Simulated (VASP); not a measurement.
# InP (I-4m2) in VASP: single point with HSE06

Aim: the single point of InP with HSE06.

Everything below comes from runs of VASP 6.6.1. Logs are shortened: lines on timing, memory, paths and dates and some standing lists are left out, and cuts for length are marked.

### Step 1. The cell of the first run

The structure is tetragonal, space group I-4m2 (No. 119). The conventional cell has a = 4.177 Å, b = 4.177 Å, c = 5.671 Å, α = 90.00°, β = 90.00°, γ = 90.00°. Within 3.3 Å of In (site symmetry -4m2) lie 4 P at 2.52 Å. P (site symmetry -4m2) has 4 In at 2.52 Å within 3.3 Å.

### Step 2. Single point, HSE06 (uniaxial z strain -4.0%)

POSCAR

```
InP
1.0
    0.0000000000      2.9537876348      2.8356361294
    2.9537876348      0.0000000000      2.8356361294
    2.9537876348      2.9537876348      0.0000000000
In P
1 1
Direct
    0.0000000000      0.0000000000      0.0000000000
    0.2500000000      0.2500000000      0.2500000000
```

INCAR.step1

```
  PREC = Accurate
  ENCUT = 520
  EDIFF = 1E-5
  ISMEAR = 0
  SIGMA = 0.01
  LREAL = F
  LASPH = T
  NELM = 60
  ALGO = Normal
  ISIF = 2
  LWAVE = T
  LCHARG = F
  GGA = PE
  NBANDS = 16
  KPAR = 4
```

INCAR.step2

```
  PREC = Accurate
  ENCUT = 520
  EDIFF = 1E-6
  ISMEAR = 0
  SIGMA = 0.01
  LREAL = F
  LASPH = T
  NELM = 60
  ALGO = Normal
  ISIF = 2
  LWAVE = F
  LCHARG = F
  GGA = PE
  LHFCALC = T
  HFSCREEN = 0.2079
  PRECFOCK = Normal
  ISTART = 1
  NBANDS = 16
  KPAR = 4
```

KPOINTS

```
Automatic mesh
0
Gamma
  6 6 6
```

Potentials or basis: VASP PAW PBE potentials, release 64 (In_d, P).

Started as:

```
$ cat potpaw_PBE.64/In_d/POTCAR potpaw_PBE.64/P/POTCAR > POTCAR
$ cp INCAR.step1 INCAR
$ mpirun -np 4 vasp_std > vasp.out
$ cp INCAR.step2 INCAR
$ mpirun -np 4 vasp_std > vasp.out
```

OUTCAR:

```text
PREC = Accurate
   ENCUT = 520
   EDIFF = 1E-6
   ISMEAR = 0
   LREAL = F
   LASPH = T
   NELM = 60
   ISIF = 2
   GGA = PE
   LHFCALC = T
   HFSCREEN = 0.2079
   PRECFOCK = Normal
   ISTART = 1

 ion  position               nearest neighbor table
   1  0.000  0.000  0.000-   2 2.52   2 2.52   2 2.52   2 2.52
   2  0.250  0.250  0.250-   1 2.52   1 2.52   1 2.52   1 2.52

  LATTYP: Found a body centered tetragonal cell.
 ALAT       =     4.1772865335
 C/A-ratio  =     1.3576450199

  Lattice vectors:

 A1 = (   0.0000000000,  -2.9537876348,  -2.8356361294)
 A2 = (   0.0000000000,   2.9537876348,  -2.8356361294)
 A3 = (   2.9537876348,   0.0000000000,   2.8356361294)

Analysis of symmetry for initial positions (statically):
=====================================================================
 Subroutine PRICEL returns:
 Original cell was already a primitive cell.

 Routine SETGRP: Setting up the symmetry group for a
 body centered tetragonal supercell.

 Subroutine GETGRP returns: Found  8 space group operations
 (whereof  8 operations were pure point group operations)
 out of a pool of 16 trial point group operations.

The static configuration has the point symmetry D_2d.

Analysis of symmetry for dynamics (positions and initial velocities):
=====================================================================
 Subroutine PRICEL returns:
 Original cell was already a primitive cell.

 Routine SETGRP: Setting up the symmetry group for a
 body centered tetragonal supercell.

 Subroutine GETGRP returns: Found  8 space group operations
 (whereof  8 operations were pure point group operations)
 out of a pool of 16 trial point group operations.

The dynamic configuration has the point symmetry D_2d.

 Subroutine INISYM returns: Found  8 space group operations
 (whereof  8 operations are pure point group operations),
 and found     1 'primitive' translations

----------------------------------------------------------------------------------------

                                     Primitive cell

  volume of cell :      49.4811

  direct lattice vectors                    reciprocal lattice vectors
     0.000000000  2.953787635  2.835636129    -0.169274187  0.169274187  0.176327278
[... 89 lines left out ...]
   NSW    =      0    number of steps for IOM
   IBRION =     -1    ionic relax: 0-MD 1-quasi-New 2-CG
   NFREE  =      0    steps in history (QN), initial steepest desc. (CG)
   ISIF   =      2    stress and relaxation
   ISYM   =      3    0-nonsym 1-usesym 2-fastsym
   POTIM  = 0.5000    time-step for ionic-motion
   TEBEG  =    0.0;   TEEND  =   0.0 temperature during run
   PSTRESS=    0.0 pullay stress
   NELECT =      18.0000    total number of electrons
   NUPDOWN=      -1.0000    fix difference up-down
   EMIN   =  10.00;   EMAX   =-10.00  energy-range for DOS
   EFERMI =   0.00;   METHOD = LEGACY
   ISMEAR =     0;   SIGMA  =   0.01  broadening in eV -4-tet -1-fermi 0-gaus
   EFERMI_NEDOS =   21; number of points for ismear=-14 and -15
   IALGO  =     38    algorithm
   IMIX   =      1    mixing-type and parameters
     AMIX     =   0.40;   BMIX     =  1.00
     AMIX_MAG =   1.60;   BMIX_MAG =  1.00
  volume/ion in A,a.u.               =      24.74       166.96
  Fermi-wavevector in a.u.,A,eV,Ry     =   1.168654  2.208436 18.582190  1.365752
  Thomas-Fermi vector in A             =   2.305138
   LORBIT       =      0    0 simple, 1 ext, 2 COOP (PROOUT), +10 PAW based schemes
   GGA     = PE    functional components
   LHFCALC =     T    Hartree Fock is set to
   PRECFOCK=normal    Normal, Fast or Accurate (Low or Medium for compatibility)
   ENCUT4O =  -1.0   cutoff for four orbital integrals eV
   NKREDX  =     1    reduce k-point grid by
   NKREDY  =     1    reduce k-point grid by
   NKREDZ  =     1    reduce k-point grid by
   AEXX    =    0.2500 exact exchange contribution
   HFSCREEN=    0.2079 screening length (either q_TF or 0.3 A-1)
   HFSCREENC=   0.2079 screening length for correlation (either q_TF or 0.3 A-1)
   ENCUTFOCK=  -1.0 apply spherical cutoff to Coloumb kernel
   IVDW    =     0    specifies the selected vdW correction
   LEPSILON=     F    determine dielectric tensor
   LRPA    =     F    only Hartree local field effects (RPA)
 non-spin polarized calculation
 Gauss-broadening in eV      SIGMA  =   0.01
  energy-cutoff  :      520.00
  volume of cell :       49.48
 maximum number of plane-waves:      1341
  NGX = 24; NGY = 24; NGZ = 24

 number of electron      17.9999999 magnetization

 Free energy of the ion-electron system (eV)
  ---------------------------------------------------
  ext. energy  EPLUGINS =         0.00000000
  ---------------------------------------------------
  free energy    TOTEN  =        -9.96262910 eV

  energy without entropy =       -9.96262910  energy(sigma->0) =       -9.96262910

 E-fermi :   5.1475     XC(G=0):  -7.7912

 val. band max:        5.0824788320   @ k =   0.0000   0.0000   0.0000
 cond. band min:       6.5493948934   @ k =   0.0000   0.0000   0.0000
 fundamental gap:      1.4669160614
 Fermi energy:         5.1475386951

 k-point     1 :       0.0000    0.0000    0.0000
  band No.  band energies     occupation
      1     -10.9642      2.00000
      2     -10.9641      2.00000
      3     -10.9464      2.00000
      4     -10.7923      2.00000
      5     -10.7853      2.00000
      6      -7.9086      2.00000
[... 433 lines left out ...]
      3     -10.8594      2.00000
      4     -10.8218      2.00000
      5     -10.7644      2.00000
      6      -5.5303      2.00000
[... 8 lines left out ...]
     15      17.0385      0.00000
     16      18.4093      0.00000

 [... further k-points ...]

------------------------ aborting loop because EDIFF is reached ----------------------------------------

  FORCE on cell =-STRESS in cart. coord.  units (eV):
  Direction    XX          YY          ZZ          XY          YZ          ZX
  --------------------------------------------------------------------------------------
  -------------------------------------------------------------------------------------
  Total        0.6352865      0.6352865      1.1622525      0.0000000      0.0000000      0.0000000
  in kB       20.5703261     20.5703261     37.6332782      0.0000000      0.0000000      0.0000000
  external PRESSURE =      26.2579768 kB  Pullay stress =       0.0000000 kB

 VOLUME and BASIS-vectors are now :
 -----------------------------------------------------------------------------
  energy-cutoff  :      520.00
  volume of cell :       49.48
      direct lattice vectors                 reciprocal lattice vectors
     0.000000000  2.953787635  2.835636129    -0.169274187  0.169274187  0.176327278
     2.953787635  0.000000000  2.835636129     0.169274187 -0.169274187  0.176327278
     2.953787635  2.953787635  0.000000000     0.169274187  0.169274187 -0.176327278

 POSITION                                       TOTAL-FORCE (eV/Angst)
 -----------------------------------------------------------------------------------
      0.00000      0.00000      0.00000        -0.000000     -0.000000     -0.000000
      1.47689      1.47689      1.41782         0.000000      0.000000      0.000000
 -----------------------------------------------------------------------------------
    total drift:                                0.000003      0.000006      0.000007

  FREE ENERGIE OF THE ION-ELECTRON SYSTEM (eV)
  ---------------------------------------------------
  free  energy   TOTEN  =        -9.9626291041 eV

  energy  without entropy=       -9.9626291041  energy(sigma->0) =       -9.96262910
```

OUTCAR.step1:

```text
PREC = Accurate
   ENCUT = 520
   EDIFF = 1E-5
   ISMEAR = 0
   LREAL = F
   LASPH = T
[... 677 lines left out ...]
 -----------------------------------------------------------------------------------
      0.00000      0.00000      0.00000         0.000000     -0.000000      0.000000
      1.47689      1.47689      1.41782        -0.000000      0.000000     -0.000000
 -----------------------------------------------------------------------------------
    total drift:                                0.000002      0.000002      0.000007

  FREE ENERGIE OF THE ION-ELECTRON SYSTEM (eV)
  ---------------------------------------------------
  free  energy   TOTEN  =        -8.3426223473 eV

  energy  without entropy=       -8.3426223473  energy(sigma->0) =       -8.34262235
```

Run time: 53 min. Hardware: 4 MPI ranks of Oxide Virtual Turin-like, shared host; peak memory 0.27 GiB.

Results:

- Free energy: -9.9626 eV
- Pressure: 2.6 GPa
- Band gap on the k mesh: 1.47 eV

Stress tensor (GPa, compression positive):
```
2.06 0.00 0.00
0.00 2.06 0.00
0.00 0.00 3.76
```

Levels at points of the mesh, in eV from the valence-band top:
```tsv
k point	band 6	band 7	band 8	band 9	band 10	band 11	band 12	band 13
(0.00, 0.00, 0.00)	-12.99	-0.19	-0.19	0.00	1.47	4.77	4.82	4.82
(0.50, 0.00, 0.00)	-11.06	-6.47	-1.36	-1.07	2.15	5.37	5.72	7.96
(0.50, 0.50, 0.00)	-10.22	-6.26	-2.89	-2.89	2.06	2.60	10.68	10.87
(0.50, 0.00, 0.50)	-10.38	-6.54	-2.66	-2.62	2.29	3.00	10.26	10.70
```

Caveat: the cell differs from its parent crystal (uniaxial z strain -4.0%); the PAW data sets were made with another functional, which shifts forces and pressure a little; spin-orbit coupling is left out, which moves the levels of the heavy elements.
